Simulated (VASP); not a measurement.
# PbS (P6_3mc) in VASP: a series of runs

Aim: see how the results for PbS move with the level of theory and the settings. Levels: PBE-based screened hybrid with 100 % exact exchange, HSE06. Tasks: single point.

All numbers are computed with VASP 6.6.1; they aren't measurements. Logs are shortened: lines on timing, memory, paths and dates and some standing lists are left out, and cuts for length are marked.

### Step 1. The cell of the first run

It takes space group P6_3mc (No. 186, hexagonal). Conventional cell: a = 4.086 Å, b = 4.086 Å, c = 7.469 Å, α = 90.00°, β = 90.00°, γ = 120.00°. Within 3.8 Å of Pb (site symmetry 3m) lie 6 S at 2.85 to 3.19 Å and 2 Pb at 3.73 Å. Within 3.8 Å of S (site symmetry 3m) lie 6 Pb at 2.85 to 3.19 Å.

### Step 2. Single point, PBE-based screened hybrid with 100 % exact exchange

File POSCAR:

```
PbS
1.0
    2.0429167103     -3.5384928845      0.0000000000
    2.0429167103      3.5384928845      0.0000000000
    0.0000000000      0.0000000000      7.4692080844
Pb S
2 2
Direct
   -0.0000017378      1.0000017378      0.4829158743
    1.0000017378     -0.0000017378      0.9829158743
    0.6666675205      0.3333324795      0.6962841257
    0.3333324795      0.6666675205      0.1962841257
```

File INCAR.step1:

```
ALGO = Normal ; EDIFF = 1E-5
ENCUT = 520 ; GGA = PE
ISIF = 2 ; ISMEAR = 0
KPAR = 4 ; LASPH = T
LREAL = F ; LWAVE = T
NBANDS = 28 ; NELM = 60
PREC = Accurate ; SIGMA = 0.01
```

File INCAR.step2:

```
AEXX = 1.0 ; AGGAC = 1.0
ALDAC = 1.0 ; ALGO = Normal
EDIFF = 1E-6 ; ENCUT = 520
GGA = PE ; HFSCREEN = 0.2078
ISIF = 2 ; ISMEAR = 0
ISTART = 1 ; KPAR = 4
LASPH = T ; LCHARG = T
LHFCALC = T ; LREAL = F
LVHAR = T ; LWAVE = F
NBANDS = 28 ; NELM = 60
PREC = Accurate ; PRECFOCK = Normal
SIGMA = 0.01
```

File KPOINTS:

```
k-points
0
Gamma
  6 6 2
```

Potentials or basis: VASP PAW PBE potentials, release 64 (Pb_d, S).

Run with:

```console
$ cat potpaw_PBE.64/Pb_d/POTCAR potpaw_PBE.64/S/POTCAR > POTCAR
$ cp INCAR.step1 INCAR
$ mpirun -np 4 vasp_std > vasp.out
$ cp INCAR.step2 INCAR
$ mpirun -np 4 vasp_std > vasp.out
```

OUTCAR:

```text
AEXX = 1.0
   EDIFF = 1E-6
   ENCUT = 520
   GGA = PE
   HFSCREEN = 0.2078
   ISIF = 2
   ISMEAR = 0
   ISTART = 1
   LASPH = T
   LHFCALC = T
   LREAL = F
   NELM = 60
   PREC = Accurate
   PRECFOCK = Normal

 ion  position               nearest neighbor table
   1  1.000  0.000  0.483-   3 2.85   3 2.85   3 2.85   4 3.19   4 3.19   4 3.19   2 3.73   2 3.73

   2  0.000  1.000  0.983-   4 2.85   4 2.85   4 2.85   3 3.19   3 3.19   3 3.19   1 3.73   1 3.73

   3  0.667  0.333  0.696-   1 2.85   1 2.85   1 2.85   2 3.19   2 3.19   2 3.19
   4  0.333  0.667  0.196-   2 2.85   2 2.85   2 2.85   1 3.19   1 3.19   1 3.19

  LATTYP: Found a base centered orthorhombic cell.
 ALAT       =     4.0858334206
 B/A-ratio  =     1.7320788785
 C/A-ratio  =     1.8280745482

  Lattice vectors:

 A1 = (   2.0429167103,  -3.5384928845,   0.0000000000)
 A2 = (   2.0429167103,   3.5384928845,   0.0000000000)
 A3 = (   0.0000000000,   0.0000000000,   7.4692080844)

Analysis of symmetry for initial positions (statically):
=====================================================================
 Subroutine PRICEL returns:
 Original cell was already a primitive cell.

 Routine SETGRP: Setting up the symmetry group for a
 base centered orthorhombic supercell.

 Subroutine GETGRP returns: Found  4 space group operations
 (whereof  2 operations were pure point group operations)
 out of a pool of  8 trial point group operations.

The static configuration has the point symmetry C_1h.
 The point group associated with its full space group is C_2v.

Analysis of symmetry for dynamics (positions and initial velocities):
=====================================================================
 Subroutine PRICEL returns:
 Original cell was already a primitive cell.

 Routine SETGRP: Setting up the symmetry group for a
 base centered orthorhombic supercell.

 Subroutine GETGRP returns: Found  4 space group operations
 (whereof  2 operations were pure point group operations)
 out of a pool of  8 trial point group operations.

The dynamic configuration has the point symmetry C_1h.
 The point group associated with its full space group is C_2v.

 Subroutine INISYM returns: Found  4 space group operations
 (whereof  2 operations are pure point group operations),
 and found     1 'primitive' translations

----------------------------------------------------------------------------------------

                                     Primitive cell

  volume of cell :     107.9875

  direct lattice vectors                    reciprocal lattice vectors
     2.042916710 -3.538492885  0.000000000     0.244748108 -0.141303096  0.000000000
     2.042916710  3.538492885  0.000000000     0.244748108  0.141303096  0.000000000
     0.000000000  0.000000000  7.469208084     0.000000000  0.000000000  0.133883002

  length of vectors
     4.085883084  4.085883084  7.469208084     0.282609627  0.282609627  0.133883002

  position of ions in fractional coordinates (direct lattice)
     0.999998262  0.000001738  0.482915874
     0.000001738  0.999998262  0.982915874
     0.666667520  0.333332480  0.696284126
     0.333332480  0.666667520  0.196284126

  ion indices of the primitive-cell ions
   primitive index   ion index
                 1           1
                 2           2
                 3           3
                 4           4

----------------------------------------------------------------------------------------

 KPOINTS: k-points

Automatic generation of k-mesh.
 Grid dimensions read from file:
 generate k-points for:    6    6    2

 Generating k-lattice:

  Cartesian coordinates                     Fractional coordinates (reciprocal lattice)
     0.040791351 -0.023550516  0.000000000     0.166666667  0.000000000  0.000000000
     0.040791351  0.023550516  0.000000000     0.000000000  0.166666667  0.000000000
     0.000000000  0.000000000  0.066941501     0.000000000  0.000000000  0.500000000

  Length of vectors
     0.047101605  0.047101605  0.066941501

  Shift w.r.t. Gamma in fractional coordinates (k-lattice)
     0.000000000  0.000000000  0.000000000

 Subroutine IBZKPT returns following result:
 ===========================================

 Found     26 irreducible k-points:

 Following reciprocal coordinates:
            Coordinates               Weight
  0.000000  0.000000  0.000000      1.000000
  0.166667  0.000000  0.000000      4.000000
  0.333333 -0.000000  0.000000      4.000000
  0.500000  0.000000  0.000000      2.000000
  0.166667  0.166667  0.000000      2.000000
  0.333333  0.166667  0.000000      4.000000
[... 16 lines left out ...]
  0.333333  0.333333  0.500000      2.000000
  0.500000  0.333333  0.500000      4.000000
 [... further k-points ...]
   k-points           NKPTS =     26   k-points in BZ     NKDIM =     72   number of bands    NBANDS=     28
   number of dos      NEDOS =    301   number of ions     NIONS =      4
   total plane-waves  NPLWV =  50400
   dimension x,y,z NGX =    30 NGY =   30 NGZ =   56
   dimension x,y,z NGXF=    60 NGYF=   60 NGZF=  112
   ions per type =               2   2
   NGX,Y,Z   is equivalent  to a cutoff of  12.21, 12.21, 12.46 a.u.
   NGXF,Y,Z  is equivalent  to a cutoff of  24.41, 24.41, 24.93 a.u.
 SYSTEM =  unknown system
   PREC   = accura    normal or accurate (medium, high low for compatibility)
   ISTART =      1    job   : 0-new  1-cont  2-samecut
   ICHARG =      0    charge: 1-file 2-atom 10-const
   ISPIN  =      1    spin polarized calculation?
   LNONCOLLINEAR =      F non collinear calculations
   LSORBIT =      F    spin-orbit coupling
   LASPH  =      T    aspherical Exc in radial PAW
   ENCUT  =  520.0 eV  38.22 Ry    6.18 a.u.   7.60  7.60 13.89*2*pi/ulx,y,z
   NELM   =     60;   NELMIN=  2; NELMDL=  0     # of ELM steps
   EDIFF  = 0.1E-05   stopping-criterion for ELM
   LREAL  =      F    real-space projection
   EDIFFG = 0.1E-04   stopping-criterion for IOM
   NSW    =      0    number of steps for IOM
   IBRION =     -1    ionic relax: 0-MD 1-quasi-New 2-CG
   NFREE  =      0    steps in history (QN), initial steepest desc. (CG)
   ISIF   =      2    stress and relaxation
   ISYM   =      3    0-nonsym 1-usesym 2-fastsym
   POTIM  = 0.5000    time-step for ionic-motion
   TEBEG  =    0.0;   TEEND  =   0.0 temperature during run
   PSTRESS=    0.0 pullay stress
   NELECT =      40.0000    total number of electrons
   NUPDOWN=      -1.0000    fix difference up-down
   EMIN   =  10.00;   EMAX   =-10.00  energy-range for DOS
   EFERMI =   0.00;   METHOD = LEGACY
   ISMEAR =     0;   SIGMA  =   0.01  broadening in eV -4-tet -1-fermi 0-gaus
   EFERMI_NEDOS =   21; number of points for ismear=-14 and -15
   IALGO  =     38    algorithm
   IMIX   =      1    mixing-type and parameters
     AMIX     =   0.40;   BMIX     =  1.00
     AMIX_MAG =   1.60;   BMIX_MAG =  1.00
  volume/ion in A,a.u.               =      27.00       182.18
  Fermi-wavevector in a.u.,A,eV,Ry     =   1.175719  2.221787 18.807549  1.382316
  Thomas-Fermi vector in A             =   2.312095
   LORBIT       =      0    0 simple, 1 ext, 2 COOP (PROOUT), +10 PAW based schemes
   GGA     = PE    functional components
   LHFCALC =     T    Hartree Fock is set to
   PRECFOCK=normal    Normal, Fast or Accurate (Low or Medium for compatibility)
   ENCUT4O =  -1.0   cutoff for four orbital integrals eV
   NKREDX  =     1    reduce k-point grid by
   NKREDY  =     1    reduce k-point grid by
   NKREDZ  =     1    reduce k-point grid by
   AEXX    =    1.0000 exact exchange contribution
   HFSCREEN=    0.2078 screening length (either q_TF or 0.3 A-1)
   HFSCREENC=   0.2078 screening length for correlation (either q_TF or 0.3 A-1)
   ENCUTFOCK=  -1.0 apply spherical cutoff to Coloumb kernel
   IVDW    =     0    specifies the selected vdW correction
   LEPSILON=     F    determine dielectric tensor
   LRPA    =     F    only Hartree local field effects (RPA)
 non-spin polarized calculation
 Gauss-broadening in eV      SIGMA  =   0.01
  energy-cutoff  :      520.00
  volume of cell :      107.99
 maximum number of plane-waves:      2937
  NGX = 24; NGY = 24; NGZ = 42

 number of electron      40.0000003 magnetization

 Free energy of the ion-electron system (eV)
  ---------------------------------------------------
  ext. energy  EPLUGINS =         0.00000000
  ---------------------------------------------------
  free energy    TOTEN  =       -31.52332759 eV

  energy without entropy =      -31.52332759  energy(sigma->0) =      -31.52332759

 E-fermi :   4.7543     XC(G=0):  -3.0993

 val. band max:        4.7118652009   @ k =   0.0000   0.0000   0.0000
 cond. band min:       6.6811725533   @ k =   0.5000   0.0000   0.0000
 fundamental gap:      1.9693073524
 Fermi energy:         4.7542624214

 k-point     1 :       0.0000    0.0000    0.0000
  band No.  band energies     occupation
      1     -19.7531      2.00000
      2     -19.7531      2.00000
      3     -19.7475      2.00000
      4     -19.7135      2.00000
      5     -19.7135      2.00000
      6     -19.6664      2.00000
[... 20 lines left out ...]
     27      14.1516      0.00000
     28      14.9974      0.00000

 k-point     2 :       0.1667    0.0000    0.0000
  band No.  band energies     occupation
      1     -19.7944      2.00000
      2     -19.7454      2.00000
      3     -19.7413      2.00000
      4     -19.7263      2.00000
      5     -19.7010      2.00000
      6     -19.6739      2.00000
[... 20 lines left out ...]
     27      13.1950      0.00000
     28      14.0598      0.00000

 k-point     3 :       0.3333   -0.0000    0.0000
  band No.  band energies     occupation
      1     -19.8756      2.00000
      2     -19.7599      2.00000
      3     -19.7389      2.00000
      4     -19.7270      2.00000
      5     -19.6814      2.00000
      6     -19.6808      2.00000
[... 616 lines left out ...]
      3     -19.7335      2.00000
      4     -19.7335      2.00000
      5     -19.6521      2.00000
      6     -19.6521      2.00000
[... 20 lines left out ...]
     27      15.1543      0.00000
     28      15.1543      0.00000

 k-point    24 :       0.5000    0.3333    0.5000
  band No.  band energies     occupation
      1     -19.8283      2.00000
      2     -19.8283      2.00000
      3     -19.7190      2.00000
      4     -19.7190      2.00000
      5     -19.6711      2.00000
      6     -19.6711      2.00000
[... 20 lines left out ...]
     27      14.3408      0.00000
     28      14.3408      0.00000

 [... further k-points ...]

------------------------ aborting loop because EDIFF is reached ----------------------------------------

  FORCE on cell =-STRESS in cart. coord.  units (eV):
  Direction    XX          YY          ZZ          XY          YZ          ZX
  --------------------------------------------------------------------------------------
  -------------------------------------------------------------------------------------
  Total       -1.2667254     -1.2672839     -1.5471562      0.0000000      0.0000000      0.0000000
  in kB      -18.7940123    -18.8022996    -22.9546772      0.0000000      0.0000000      0.0000000
  external PRESSURE =     -20.1836630 kB  Pullay stress =       0.0000000 kB

 VOLUME and BASIS-vectors are now :
 -----------------------------------------------------------------------------
  energy-cutoff  :      520.00
  volume of cell :      107.99
      direct lattice vectors                 reciprocal lattice vectors
     2.042916710 -3.538492885  0.000000000     0.244748108 -0.141303096  0.000000000
     2.042916710  3.538492885  0.000000000     0.244748108  0.141303096  0.000000000
     0.000000000  0.000000000  7.469208084     0.000000000  0.000000000  0.133883002

 POSITION                                       TOTAL-FORCE (eV/Angst)
 -----------------------------------------------------------------------------------
      2.04292     -3.53848      3.60700         0.000000     -0.000019      0.302883
      2.04292      3.53848      7.34160         0.000000      0.000019      0.302883
      2.04292     -1.17950      5.20069         0.000000     -0.000011     -0.302883
      2.04292      1.17950      1.46609         0.000000      0.000011     -0.302883
 -----------------------------------------------------------------------------------
    total drift:                               -0.000000      0.000000      0.000110

  FREE ENERGIE OF THE ION-ELECTRON SYSTEM (eV)
  ---------------------------------------------------
  free  energy   TOTEN  =       -31.5233275864 eV

  energy  without entropy=      -31.5233275864  energy(sigma->0) =      -31.52332759
```

Wall time 66 min (4 MPI ranks of Intel Xeon Platinum 8259CL at 2.50GHz (Skylake/Cascade Lake), shared host); peak memory 0.4 GiB.

What came out:

```yaml
Free_energy: -31.5233 eV
Pressure: -2.0 GPa
Largest_force: 0.303 eV/Å
Band_gap_on_the_k_mesh: 1.97 eV (least direct gap 2.19 eV)
```

Forces in eV/Å, atoms in the order of the input:
```
Pb   0.000  0.000  0.303
Pb   0.000  0.000  0.303
S    0.000  0.000 -0.303
S    0.000  0.000 -0.303
```

Caveat: the k points lie up to 0.42 Å⁻¹ apart; the PAW data sets were made with another functional, which shifts forces and pressure a little; spin-orbit coupling is left out, which moves the levels of the heavy elements. A k mesh can miss the band edges.

### Step 3. Single point, HSE06

POSCAR is that of step 2.

File INCAR.step1:

```
SYSTEM = PbS
ALGO     = Normal         ! electronic algorithm
EDIFF    = 1E-5           ! SCF threshold, eV
ENCUT    = 520            ! plane-wave cutoff, eV
GGA      = PE             ! functional
ISIF     = 2              ! what is computed and relaxed
ISMEAR   = 1              ! smearing method
KPAR     = 4            
LASPH    = .TRUE.         ! aspherical terms in the spheres
LCHARG   = .FALSE.        ! write CHGCAR
LREAL    = .FALSE.        ! projectors in reciprocal space
LWAVE    = .TRUE.         ! write WAVECAR
NBANDS   = 28             ! bands
NELM     = 60             ! most SCF steps
PREC     = Accurate       ! precision mode
SIGMA    = 0.05           ! smearing width, eV
```

File INCAR.step2:

```
SYSTEM = PbS
ALGO     = Normal         ! electronic algorithm
EDIFF    = 1E-7           ! SCF threshold, eV
ENCUT    = 520            ! plane-wave cutoff, eV
GGA      = PE             ! functional
HFSCREEN = 0.2079         ! screening, 1/A
ISIF     = 2              ! what is computed and relaxed
ISMEAR   = 1              ! smearing method
ISTART   = 1            
KPAR     = 4            
LASPH    = .TRUE.         ! aspherical terms in the spheres
LCHARG   = .FALSE.        ! write CHGCAR
LHFCALC  = .TRUE.         ! exact exchange
LREAL    = .FALSE.        ! projectors in reciprocal space
LWAVE    = .FALSE.        ! write WAVECAR
NBANDS   = 28             ! bands
NELM     = 60             ! most SCF steps
PREC     = Accurate       ! precision mode
PRECFOCK = Normal       
SIGMA    = 0.05           ! smearing width, eV
```

File KPOINTS:

```
k-points
0
G
  6 6 2
  0 0 0
```

Potentials or basis: VASP PAW PBE potentials, release 64 (Pb_d, S).

Run with:

```console
$ cat potpaw_PBE.64/Pb_d/POTCAR potpaw_PBE.64/S/POTCAR > POTCAR
$ cp INCAR.step1 INCAR
$ mpirun -np 4 vasp_std > vasp.out
$ cp INCAR.step2 INCAR
$ mpirun -np 4 vasp_std > vasp.out
```

It took 82 min on 4 MPI ranks of Intel Xeon Platinum 8259CL at 2.50GHz (Skylake/Cascade Lake), shared host; peak memory 0.4 GiB.

Results (log left out):

```
Free energy            : -20.5635 eV
Pressure               : 0.8 GPa
Largest force          : 0.054 eV/Å
Band gap on the k mesh : 0.70 eV (least direct gap 1.09 eV)
```

Forces in eV/Å, atoms in the order of the input:
```
Pb   0.000  0.000  0.054
Pb   0.000  0.000  0.054
S    0.000  0.000 -0.054
S    0.000  0.000 -0.054
```

Stress tensor (GPa, compression positive):
```
0.88 0.00 0.00
0.00 0.88 0.00
0.00 0.00 0.49
```

Levels at points of the mesh, in eV from the valence-band top:
| k point | band 16 | band 17 | band 18 | band 19 | band 20 | band 21 | band 22 | band 23 | band 24 | band 25 |
| --- | --- | --- | --- | --- | --- | --- | --- | --- | --- | --- |
| (0.00, 0.00, 0.00) | -2.42 | -2.42 | -2.03 | -2.03 | 0.00 | 1.09 | 3.97 | 3.97 | 4.38 | 4.38 |
| (0.50, 0.00, 0.00) | -4.85 | -3.63 | -2.35 | -1.99 | -1.15 | 0.71 | 2.72 | 3.14 | 4.44 | 4.85 |
| (0.50, 0.50, 0.00) | -4.85 | -3.63 | -2.35 | -1.99 | -1.15 | 0.71 | 2.72 | 3.14 | 4.44 | 4.85 |
| (0.00, 0.00, 0.50) | -2.22 | -2.22 | -2.22 | -1.67 | -1.67 | 3.07 | 3.07 | 4.04 | 4.04 | 4.04 |
| (0.50, 0.00, 0.50) | -3.89 | -3.09 | -3.09 | -2.98 | -2.98 | 2.85 | 2.85 | 3.67 | 3.67 | 4.30 |
| (0.50, 0.50, 0.50) | -3.89 | -3.08 | -3.08 | -2.98 | -2.98 | 2.85 | 2.85 | 3.67 | 3.67 | 4.30 |

Caveat: the k points lie up to 0.42 Å⁻¹ apart; the PAW data sets were made with another functional, which shifts forces and pressure a little; spin-orbit coupling is left out, which moves the levels of the heavy elements.
